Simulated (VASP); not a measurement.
# Si16C16O (a cell with a defect) in VASP: settings compared

Si16C16O (a cell with a defect) is run at these levels: PBE, r2SCAN; tasks: single point.

Everything below comes from runs of VASP 6.6.1. Logs are shortened: lines on timing, memory, paths and dates and some standing lists are left out, and cuts for length are marked.

## 1. The cell of the first run

The cell holds a defect, 33 atoms: a = 7.586 Å, b = 7.586 Å, c = 7.586 Å, α = 109.47°, β = 109.47°, γ = 109.47°.

## 2. Single point, PBE

INCAR reads:

```
SYSTEM = Si16C16O
PREC = Accurate ; ENCUT = 520
EDIFF = 1E-6 ; ISMEAR = -1
SIGMA = 0.01 ; LREAL = Auto
LASPH = .True. ; NELM = 120
ALGO = Normal ; ISIF = 2
LWAVE = .False. ; LCHARG = .False.
GGA = PE ; NBANDS = 89
GGA_COMPAT = .False.
```

KPOINTS reads:

```
Automatic mesh
0
Gamma
  1 1 1
  0.25 0.25 0.25
```

POSCAR reads:

```
Si16C16O
1.0
   -4.3797050000      4.3797050000     -4.3797050000
    4.3797050000      4.3797050000      4.3797050000
    4.3797050000     -4.3797050000     -4.3797050000
Si C O
16 16 1
Direct
   -0.0003449696     -0.0028873897      0.7459120930
   -0.0003153962      0.2406317882      0.4986488124
   -0.0003450575      0.4879790975      0.2561796222
   -0.0003825433      0.7373803419     -0.0629122933
    0.2578923908      0.0045516917      0.5134388280
    0.2510219102      0.2440703699      0.2466481044
    0.2498703177      0.4956663457     -0.0050069150
    0.2549750241      0.7432581371      0.7378172041
    0.4975519278     -0.0056413736      0.2417826912
    0.5016024219      0.2458870346     -0.0027722127
    0.5018499900      0.4964753013      0.7439033016
    0.4976826517      0.7439820045      0.4953745104
    0.7482686176     -0.0073571512     -0.0047077811
    0.7495240132      0.2454980975      0.7448060518
    0.7442972464      0.4878850422      0.4823456511
    0.7415183871      0.7464122617      0.2554662797
   -0.0003357198     -0.0058734777     -0.0050906353
   -0.0003030361      0.2440522033      0.7479667261
   -0.0003190448      0.4853228205      0.5009511599
   -0.0002920497      0.7491192680      0.3089443280
    0.2528648096     -0.0011753126      0.7544441235
    0.2504979430      0.2448575148      0.4970853892
    0.2494580276      0.4937781315      0.2465105123
    0.2598800144      0.7454890661     -0.0178097944
    0.4964030906     -0.0071995349      0.4926793238
    0.4965129875      0.2420846805      0.2400300628
    0.5030576167      0.4961349591     -0.0039856806
    0.5027224399      0.7451904769      0.7432410693
    0.7488599718     -0.0059843458      0.2463024768
    0.7498191336      0.2438398464     -0.0032994243
    0.7393769424      0.4851426365      0.7216547884
    0.7463732348      0.7456290560      0.5013605878
   -0.0014959297      0.6614258275      0.1118768634
```

Potentials or basis: VASP PAW PBE potentials, release 64 (Si, C, O).

Run with:

```bash
cat potpaw_PBE.64/Si/POTCAR potpaw_PBE.64/C/POTCAR potpaw_PBE.64/O/POTCAR > POTCAR
mpirun -np 1 vasp_std > vasp.out
```

OUTCAR:

```text
SYSTEM = Si16C16O
   PREC = Accurate
   ENCUT = 520
   EDIFF = 1E-6
   ISMEAR = -1
   LREAL = Auto
   LASPH = .True.
   NELM = 120
   ISIF = 2
   GGA = PE

 ion  position               nearest neighbor table
   1  1.000  0.997  0.746-  18 1.87  32 1.90  21 1.90  17 1.90   4 2.81  16 3.04   2 3.04   5 3.04
                            14 3.09   7 3.09   6 3.10  13 3.10  10 3.11  12 3.11
   2  1.000  0.241  0.499-  19 1.85  18 1.88  22 1.90  29 1.90   3 3.03   1 3.04  16 3.06   5 3.06
                            14 3.07   7 3.07   9 3.11  11 3.11   8 3.11  15 3.12   6 3.12  13 3.12
   3  1.000  0.488  0.256-  19 1.86  20 1.89  23 1.91  30 1.91  33 1.97  15 2.99   8 2.99   2 3.03
                             6 3.07  13 3.07  12 3.09  10 3.09
   4  1.000  0.737  0.937-  33 1.61  17 1.85  24 1.86  31 1.86   1 2.81   8 2.82  15 2.83  14 3.08
                             7 3.08  11 3.11   9 3.11
   5  0.258  0.005  0.513-  20 1.85  21 1.86  22 1.89  25 1.90  10 3.00   8 3.01   1 3.04  14 3.05
                            11 3.05   2 3.06  12 3.10   6 3.14
   6  0.251  0.244  0.247-  26 1.88  23 1.90  22 1.90  17 1.90  15 3.06   3 3.07   9 3.07  11 3.08
                            12 3.10  10 3.10   1 3.10  13 3.11   7 3.12   2 3.12   5 3.14
   7  0.250  0.496  0.995-  18 1.89  24 1.91  23 1.91  27 1.92  16 3.05   2 3.07   4 3.08   1 3.09
                             9 3.09  14 3.10  12 3.10  10 3.11  11 3.12   6 3.12   8 3.13
   8  0.255  0.743  0.738-  24 1.84  28 1.86  19 1.90  21 1.91   4 2.82   3 2.99  12 3.00   5 3.01
                            13 3.06  11 3.06  10 3.11   2 3.11   9 3.12   7 3.13
   9  0.498  0.994  0.242-  26 1.89  24 1.89  29 1.90  25 1.91  16 3.05  15 3.06  10 3.07   6 3.07
[... 16 lines left out ...]
  18  1.000  0.244  0.748-   1 1.87   2 1.88  14 1.89   7 1.89
  19  1.000  0.485  0.501-   2 1.85   3 1.86   8 1.90  15 1.90
  20  1.000  0.749  0.309-  33 1.41   5 1.85  16 1.85   3 1.89
  21  0.253  0.999  0.754-   5 1.86  10 1.87   1 1.90   8 1.91
  22  0.250  0.245  0.497-   5 1.89  11 1.90   2 1.90   6 1.90
[... 8 lines left out ...]
  31  0.739  0.485  0.722-  15 1.83   4 1.86  11 1.89  14 1.91
  32  0.746  0.746  0.501-  16 1.86  12 1.87   1 1.90  15 1.91
  33  0.999  0.661  0.112-  20 1.41   4 1.61   3 1.97

  LATTYP: Found a body centered cubic cell.
 ALAT       =     8.7594100000

  Lattice vectors:

 A1 = (  -4.3797050000,   4.3797050000,  -4.3797050000)
 A2 = (   4.3797050000,   4.3797050000,   4.3797050000)
 A3 = (   4.3797050000,  -4.3797050000,  -4.3797050000)

Analysis of symmetry for initial positions (statically):
=====================================================================
 Subroutine PRICEL returns:
 Original cell was already a primitive cell.

 Routine SETGRP: Setting up the symmetry group for a
 body centered cubic supercell.

 Subroutine GETGRP returns: Found  1 space group operations
 (whereof  1 operations were pure point group operations)
 out of a pool of 48 trial point group operations.

[... 165 lines left out ...]
   EMIN   =  10.00;   EMAX   =-10.00  energy-range for DOS
   EFERMI =   0.00;   METHOD = LEGACY
   ISMEAR =    -1;   SIGMA  =   0.01  broadening in eV -4-tet -1-fermi 0-gaus
   EFERMI_NEDOS =   21; number of points for ismear=-14 and -15
   IALGO  =     38    algorithm
   IMIX   =      4    mixing-type and parameters
     AMIX     =   0.40;   BMIX     =  1.00
     AMIX_MAG =   1.60;   BMIX_MAG =  1.00
  volume/ion in A,a.u.               =      10.18        68.72
  Fermi-wavevector in a.u.,A,eV,Ry     =   1.204976  2.277074 19.755198  1.451966
  Thomas-Fermi vector in A             =   2.340685
   LORBIT       =      0    0 simple, 1 ext, 2 COOP (PROOUT), +10 PAW based schemes
   GGA     = PE    functional components
   LHFCALC =     F    Hartree Fock is set to
   AEXX    =    0.0000 exact exchange contribution
   IVDW    =     0    specifies the selected vdW correction
   LEPSILON=     F    determine dielectric tensor
   LRPA    =     F    only Hartree local field effects (RPA)
 non-spin polarized calculation
  energy-cutoff  :      520.00
  volume of cell :      336.04
 maximum number of plane-waves:      9024
 NGX is ok and might be reduce to    56

 number of electron     134.0000001 magnetization

 Free energy of the ion-electron system (eV)
  ---------------------------------------------------
  ext. energy  EPLUGINS =         0.00000000
  ---------------------------------------------------
  free energy    TOTEN  =      -243.09503886 eV

  energy without entropy =     -243.09503886  energy(sigma->0) =     -243.09503886

 E-fermi :   8.1636     XC(G=0): -11.3759

 val. band max:        7.8838443225   @ k =   0.2500   0.2500   0.2500
 cond. band min:      10.9879125457   @ k =   0.2500   0.2500   0.2500
 fundamental gap:      3.1040682232
 Fermi energy:         8.1635682753

 k-point     1 :       0.2500    0.2500    0.2500
  band No.  band energies     occupation
      1     -13.4711      2.00000
      2      -6.3398      2.00000
      3      -6.0784      2.00000
      4      -6.0712      2.00000
      5      -5.4540      2.00000
      6      -4.4555      2.00000
[... 71 lines left out ...]
     78      12.5545      0.00000
     79      13.1819      0.00000
 [bands above 79 left out]

------------------------ aborting loop because EDIFF is reached ----------------------------------------

  FORCE on cell =-STRESS in cart. coord.  units (eV):
  Direction    XX          YY          ZZ          XY          YZ          ZX
  --------------------------------------------------------------------------------------
  -------------------------------------------------------------------------------------
  Total       15.2558579     14.0881966     14.0345846     -8.6357243      7.9937554     -8.6710750
  in kB       72.7365419     67.1693919     66.9137819    -41.1732152     38.1124499    -41.3417597
  external PRESSURE =      68.9399053 kB  Pullay stress =       0.0000000 kB

 VOLUME and BASIS-vectors are now :
 -----------------------------------------------------------------------------
  energy-cutoff  :      520.00
  volume of cell :      336.04
      direct lattice vectors                 reciprocal lattice vectors
    -4.379705000  4.379705000 -4.379705000     0.000000000  0.114162940 -0.114162940
     4.379705000  4.379705000  4.379705000     0.114162940  0.114162940  0.000000000
     4.379705000 -4.379705000 -4.379705000     0.114162940  0.000000000 -0.114162940

 POSITION                                       TOTAL-FORCE (eV/Angst)
 -----------------------------------------------------------------------------------
      3.25574      5.47838     -3.27801         0.001808      0.003566      0.003646
     -1.14049      3.24829     -5.50836        -0.002977     -0.000632     -0.000607
     -1.11900      5.39341     -3.36298        -0.010457     -0.000354      0.002435
      2.95565      3.50337     -5.25269        -0.025482      0.022069      0.024973
      1.13915     -1.09928     -3.35827        -0.001307     -0.001590      0.001232
      1.04980      1.08811     -1.11069        -0.001210      0.001473     -0.007436
[... 25 lines left out ...]
      2.19255      4.33872     -2.19907        -0.011730      0.020381     -0.007274
     -0.98632      6.78002     -1.96629        -0.082537      0.020126      0.020051
 -----------------------------------------------------------------------------------
    total drift:                                0.103641      0.041458      0.024811

  FREE ENERGIE OF THE ION-ELECTRON SYSTEM (eV)
  ---------------------------------------------------
  free  energy   TOTEN  =      -243.0950388565 eV

  energy  without entropy=     -243.0950388565  energy(sigma->0) =     -243.09503886
```

OSZICAR:

```text
N       E                     dE             d eps       ncg     rms          rms(c)
DAV:   1     0.437159089746E+03    0.43716E+03   -0.62076E+04   178   0.137E+03
DAV:   2    -0.228278055561E+03   -0.66544E+03   -0.63115E+03   227   0.239E+02
DAV:   3    -0.273015455981E+03   -0.44737E+02   -0.44184E+02   212   0.605E+01
DAV:   4    -0.273972356308E+03   -0.95690E+00   -0.95454E+00   220   0.978E+00
DAV:   5    -0.273995119758E+03   -0.22763E-01   -0.22750E-01   212   0.145E+00    0.362E+01
DAV:   6    -0.244056125565E+03    0.29939E+02   -0.98068E+01   204   0.239E+01    0.163E+01
DAV:   7    -0.243221397732E+03    0.83473E+00   -0.86699E+00   220   0.749E+00    0.707E+00
DAV:   8    -0.243100006173E+03    0.12139E+00   -0.62186E-01   204   0.239E+00    0.204E+00
DAV:   9    -0.243091962955E+03    0.80432E-02   -0.85289E-02   204   0.996E-01    0.348E-01
DAV:  10    -0.243094282856E+03   -0.23199E-02   -0.12541E-02   204   0.335E-01    0.227E-01
DAV:  11    -0.243094866938E+03   -0.58408E-03   -0.23789E-03   220   0.206E-01    0.107E-01
DAV:  12    -0.243095012057E+03   -0.14512E-03   -0.62868E-04   204   0.910E-02    0.389E-02
DAV:  13    -0.243095037890E+03   -0.25833E-04   -0.27816E-04   204   0.526E-02    0.175E-02
DAV:  14    -0.243095036573E+03    0.13170E-05   -0.22016E-05   244   0.184E-02    0.699E-03
DAV:  15    -0.243095038070E+03   -0.14969E-05   -0.58157E-06   172   0.752E-03    0.272E-03
DAV:  16    -0.243095038857E+03   -0.78655E-06   -0.41310E-07   116   0.227E-03
   1 F= -.24309504E+03 E0= -.24309504E+03  d E =-.413693E-12
```

Wall time 3 min (1 thread of Intel Xeon (Emerald Rapids), shared host); peak memory 0.39 GiB.

Results:

- Free energy: -243.0950 eV
- Pressure: 6.9 GPa
- Largest force: 0.107 eV/Å
- Band gap on the k mesh: 3.10 eV

Forces in eV/Å, atoms in the order of the input:
```
Si   0.002  0.004  0.004
Si  -0.003 -0.001 -0.001
Si  -0.010  0.000  0.002
Si  -0.025  0.022  0.025
Si  -0.001 -0.002  0.001
Si  -0.001  0.001 -0.007
Si   0.002 -0.003  0.001
Si  -0.005  0.000 -0.010
Si  -0.002  0.004  0.004
Si   0.001 -0.007 -0.007
Si  -0.003  0.004  0.005
Si   0.000 -0.007 -0.007
Si  -0.001 -0.008  0.002
Si   0.003 -0.002 -0.002
Si  -0.005 -0.009  0.001
Si  -0.001 -0.001  0.000
C    0.003 -0.010 -0.010
C    0.012  0.004  0.004
C    0.000 -0.008 -0.010
C    0.093 -0.037 -0.038
C   -0.011 -0.003  0.018
C    0.012 -0.001  0.001
C    0.013  0.007  0.002
C    0.002 -0.003  0.009
C    0.005 -0.006 -0.002
C   -0.005  0.001  0.005
C    0.005 -0.001 -0.007
C   -0.008  0.005  0.002
C    0.011  0.006  0.000
C    0.013  0.006  0.002
C    0.001  0.005 -0.001
C   -0.012  0.020 -0.007
O   -0.083  0.020  0.020
```

Stress tensor (GPa, compression positive):
```
 7.27 -4.12 -4.13
-4.12  6.72  3.81
-4.13  3.81  6.69
```

Caveat: the k points lie up to 1.01 Å⁻¹ apart.

## 3. Single point, PBE

INCAR reads:

```
ALGO = Normal
EDIFF = 1E-6
ENCUT = 520
GGA = PE
GGA_COMPAT = False
ISIF = 2
ISMEAR = -1
LASPH = True
LCHARG = False
LREAL = Auto
LWAVE = False
NBANDS = 89
NELM = 120
PREC = Accurate
SIGMA = 0.01
```

KPOINTS is that of step 2.

POSCAR reads:

```
Si16C16O
1.0
   -4.3797050000      4.3797050000     -4.3797050000
    4.3797050000      4.3797050000      4.3797050000
    4.3797050000     -4.3797050000     -4.3797050000
Si C O
16 16 1
Direct
   -0.0021108728     -0.0045566996      0.7391025195
   -0.0017050235      0.2429027754      0.4957938948
   -0.0009879661      0.4345167083      0.2364444637
   -0.0014261234      0.7533522235     -0.0131781707
    0.2558756811      0.0117916618      0.5033382385
    0.2539884536      0.2339828824      0.2418355803
    0.2480557480      0.4917311782     -0.0059505149
    0.2498347491      0.7439348084      0.7423610723
    0.4966799134     -0.0082969058      0.2424399589
    0.4998859512      0.2408722734     -0.0047990675
    0.5005069976      0.4951746750      0.7450775794
    0.4955176205      0.7382399043      0.4924055387
    0.7433490383     -0.0194276783     -0.0130145752
    0.7477307262      0.2416617101      0.7439717972
    0.7470883313      0.4922010729      0.4918351807
    0.7395135060      0.7503370661      0.2443815280
   -0.0019002421     -0.0021171517     -0.0160962896
   -0.0023382853      0.2446838314      0.7424178112
   -0.0017906457      0.4918686304      0.4927247383
   -0.0022764090      0.8055179516      0.2474381265
    0.2487771437     -0.0057873761      0.7432871620
    0.2520932346      0.2529043623      0.4981361758
    0.2590500958      0.4772480110      0.2435169720
    0.2484827174      0.7437528327     -0.0083743083
    0.4940168345     -0.0106104178      0.4911057937
    0.5019689682      0.2396766449      0.2441892776
    0.5005427306      0.4923139801     -0.0058491382
    0.4957404665      0.7381774572      0.7410367822
    0.7457438343     -0.0026162721      0.2442101694
    0.7387762418      0.2214158260     -0.0149158448
    0.7488556878      0.4938544948      0.7437060259
    0.7470600189      0.7428388442      0.4927047598
    0.0164596702      0.6187704423      0.1705339743
```

Potentials or basis: VASP PAW PBE potentials, release 64 (Si, C, O).

Run with:

```bash
cat potpaw_PBE.64/Si/POTCAR potpaw_PBE.64/C/POTCAR potpaw_PBE.64/O/POTCAR > POTCAR
mpirun -np 1 vasp_std > vasp.out
```

Run time: 88 s. Hardware: 1 thread of Intel Xeon 8481C, shared host; peak memory 0.4 GiB.

Results (log left out):

```yaml
Free_energy: -243.0924 eV
Pressure: 6.9 GPa
Largest_force: 0.096 eV/Å
Band_gap_on_the_k_mesh: 3.11 eV
```

Forces in eV/Å, atoms in the order of the input:
```
Si   0.002  0.002  0.000
Si   0.003  0.001 -0.004
Si  -0.013  0.007 -0.010
Si  -0.008  0.005  0.007
Si  -0.006  0.001  0.001
Si   0.003  0.009  0.003
Si   0.007 -0.007  0.004
Si   0.001  0.000 -0.003
Si  -0.001  0.003  0.004
Si  -0.002  0.002 -0.003
Si  -0.001  0.003  0.002
Si  -0.001 -0.001  0.001
Si   0.004  0.004  0.005
Si   0.002  0.002 -0.003
Si  -0.001  0.002  0.000
Si  -0.002  0.006 -0.001
C   -0.001  0.010  0.001
C    0.003  0.000 -0.006
C   -0.004  0.000 -0.001
C    0.071  0.039  0.042
C    0.003  0.000  0.007
C   -0.001 -0.004 -0.005
C    0.002  0.005 -0.008
C    0.006 -0.003 -0.002
C   -0.005  0.000  0.003
C   -0.002 -0.003 -0.003
C    0.000  0.005 -0.005
C   -0.004 -0.005 -0.003
C    0.005  0.003 -0.008
C   -0.011 -0.020  0.007
C    0.012  0.000 -0.003
C   -0.001  0.008  0.000
O   -0.057 -0.075 -0.019
```

Stress tensor (GPa, compression positive):
```
7.22 3.96 4.25
3.96 6.86 3.80
4.25 3.80 6.53
```

Levels at points of the mesh, in eV from the valence-band top:
```
           k point  band 63  band 64  band 65  band 66  band 67  band 68  band 69  band 70  band 71  band 72
(0.25, 0.25, 0.25)    -0.41    -0.37    -0.36    -0.06     0.00     3.11     3.64     3.66     3.74     3.89
```

Caveat: the k points lie up to 1.01 Å⁻¹ apart.

## 4. Single point, r2SCAN

POSCAR reads:

```
Si16C16O
1.0
   -4.3797050000      4.3797050000     -4.3797050000
    4.3797050000      4.3797050000      4.3797050000
    4.3797050000     -4.3797050000     -4.3797050000
Si C O
16 16 1
Direct
   -0.0003449700     -0.0028873900      0.7459120900
   -0.0003154000      0.2406317900      0.4986488100
   -0.0003450600      0.4879791000      0.2561796200
   -0.0003825400      0.7373803400     -0.0629122900
    0.2578923900      0.0045516900      0.5134388300
    0.2510219100      0.2440703700      0.2466481000
    0.2498703200      0.4956663500     -0.0050069200
    0.2549750200      0.7432581400      0.7378172000
    0.4975519300     -0.0056413700      0.2417826900
    0.5016024200      0.2458870300     -0.0027722100
    0.5018499900      0.4964753000      0.7439033000
    0.4976826500      0.7439820000      0.4953745100
    0.7482686200     -0.0073571500     -0.0047077800
    0.7495240100      0.2454981000      0.7448060500
    0.7442972500      0.4878850400      0.4823456500
    0.7415183900      0.7464122600      0.2554662800
   -0.0003357200     -0.0058734800     -0.0050906400
   -0.0003030400      0.2440522000      0.7479667300
   -0.0003190400      0.4853228200      0.5009511600
   -0.0002920500      0.7491192700      0.3089443300
    0.2528648100     -0.0011753100      0.7544441200
    0.2504979400      0.2448575100      0.4970853900
    0.2494580300      0.4937781300      0.2465105100
    0.2598800100      0.7454890700     -0.0178097900
    0.4964030900     -0.0071995300      0.4926793200
    0.4965129900      0.2420846800      0.2400300600
    0.5030576200      0.4961349600     -0.0039856800
    0.5027224400      0.7451904800      0.7432410700
    0.7488599700     -0.0059843500      0.2463024800
    0.7498191300      0.2438398500     -0.0032994200
    0.7393769400      0.4851426400      0.7216547900
    0.7463732300      0.7456290600      0.5013605900
   -0.0014959300      0.6614258300      0.1118768600
```

INCAR.step1 reads:

```
SYSTEM = Si16C16O
PREC = Accurate
ENCUT = 580
ISMEAR = -1
SIGMA = 0.01
LREAL = Auto
LASPH = .TRUE.
NELM = 120
NBANDS = 89
GGA = PE
ALGO = Normal
EDIFF = 1E-5
LWAVE = .TRUE.
LCHARG = .FALSE.
GGA_COMPAT = .FALSE.
```

INCAR.step2 reads:

```
SYSTEM = Si16C16O
PREC = Accurate
ENCUT = 580
EDIFF = 1E-6
ISMEAR = -1
SIGMA = 0.01
LREAL = Auto
LASPH = .TRUE.
NELM = 120
ALGO = Normal
ISIF = 2
LWAVE = .FALSE.
LCHARG = .FALSE.
METAGGA = R2SCAN
LMIXTAU = .TRUE.
NBANDS = 89
ISTART = 1
GGA_COMPAT = .FALSE.
```

KPOINTS is that of step 3.

Run with:

```bash
cat potpaw_PBE.64/Si/POTCAR potpaw_PBE.64/C/POTCAR potpaw_PBE.64/O/POTCAR > POTCAR
cp INCAR.step1 INCAR
mpirun -np 1 vasp_std > vasp.out
cp INCAR.step2 INCAR
mpirun -np 1 vasp_std > vasp.out
```

It took 6.1 min on 1 thread of Intel Xeon 8481C, shared host; peak memory 0.54 GiB.

The run converged. Its results:

| Quantity | Value |
| --- | --- |
| Free energy | -312.5429 eV |
| Pressure | 3.0 GPa |
| Largest force | 0.573 eV/Å |
| Band gap on the k mesh | 3.54 eV |

Forces in eV/Å, atoms in the order of the input:
```
Si   0.043  0.016  0.018
Si   0.028  0.029  0.028
Si   0.074  0.174  0.177
Si   0.166 -0.390 -0.385
Si  -0.036 -0.071  0.046
Si  -0.019  0.004 -0.022
Si  -0.009 -0.003  0.028
Si   0.039 -0.033 -0.119
Si  -0.013  0.012  0.034
Si  -0.005 -0.040 -0.009
Si  -0.015  0.034  0.014
Si  -0.006 -0.011 -0.040
Si  -0.017 -0.020  0.003
Si  -0.008  0.024 -0.001
Si   0.039 -0.120 -0.034
Si  -0.036  0.047 -0.071
C   -0.084 -0.005 -0.005
C   -0.015 -0.002 -0.005
C   -0.040  0.028  0.029
C    0.125 -0.080 -0.080
C   -0.033  0.050  0.028
C    0.013 -0.011 -0.017
C    0.015 -0.006 -0.025
C   -0.009  0.011  0.097
C    0.011 -0.022 -0.005
C   -0.001  0.040 -0.007
C    0.012 -0.006 -0.024
C   -0.001 -0.006  0.039
C    0.013 -0.015 -0.011
C    0.014 -0.024 -0.007
C   -0.010  0.094  0.011
C   -0.035  0.030  0.051
O   -0.198  0.271  0.264
```

Stress tensor (GPa, compression positive):
```
 3.57 -4.33 -4.36
-4.33  2.74  3.76
-4.36  3.76  2.72
```

Levels at points of the mesh, in eV from the valence-band top:
```tsv
k point	band 65	band 66	band 67	band 68	band 69	band 70
(0.25, 0.25, 0.25)	-0.39	-0.04	0.00	3.54	4.09	4.12
```

Caveat: the k points lie up to 1.01 Å⁻¹ apart; the PAW data sets were made with another functional, which shifts forces and pressure a little.

(Continued in part 2 of 2.)
